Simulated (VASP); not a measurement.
Crystal: Mg3PtN.

```
Pt Mg N
1.0
     4.16359    0.00000    0.00000
     0.00000    4.16359    0.00000
     0.00000    0.00000    4.16359
Pt Mg N
1 3 1
Direct
  0.00000 0.00000 0.00000
  0.00000 0.50000 0.50000
  0.50000 0.00000 0.50000
  0.50000 0.50000 0.00000
  0.50000 0.50000 0.50000
```

```yaml
Program: VASP 6.6.1
Task: relaxation of cell and atoms
Functional: PBE
Potentials_or_basis: VASP PAW PBE potentials, release 64 (Pt, Mg, N)
Cutoff: 600 eV
k_mesh: 8 × 8 × 8
Occupations: fermi-dirac, width 0.1 eV
Spin: no spin polarisation
```

At the start: pressure 3.0 GPa; volume 14.44 Å³/atom.

**Question.** Where does the relaxation end?

**Answer.** Over 3 steps the energy falls by 3.8 meV/atom and the volume is 14.86 Å³/atom (+2.9 %); space group Pm-3m (No. 221, to 0.1 Å) before and after.

Step by step:
```tsv
step	energy change (eV)	largest force (eV/Å)	pressure (GPa)	volume (Å³)
1	0.0000	0.0000	2.98	72.18
2	-0.0169	0.0000	-0.94	75.02
3	-0.0191	0.0000	0.01	74.28
```

Final structure:
```yaml
crystal:
  lattice:
    - [4.20363, 0.00000, 0.00000]
    - [0.00000, 4.20363, 0.00000]
    - [0.00000, 0.00000, 4.20363]
  atoms:
    - { symbol: Pt, position: [0.00000, 0.00000, 0.00000] }
    - { symbol: Mg, position: [0.00000, 0.50000, 0.50000] }
    - { symbol: Mg, position: [0.50000, 0.00000, 0.50000] }
    - { symbol: Mg, position: [0.50000, 0.50000, 0.00000] }
    - { symbol: N, position: [0.50000, 0.50000, 0.50000] }
```

Run time: the PBE cell relaxation behind this (5 atoms in its input) took 3.2 min of wall time on one MPI rank of Intel Xeon 8481C. Launch command: `mpirun -np 1 vasp_std > vasp.out`. The host was shared, so the time is rough.
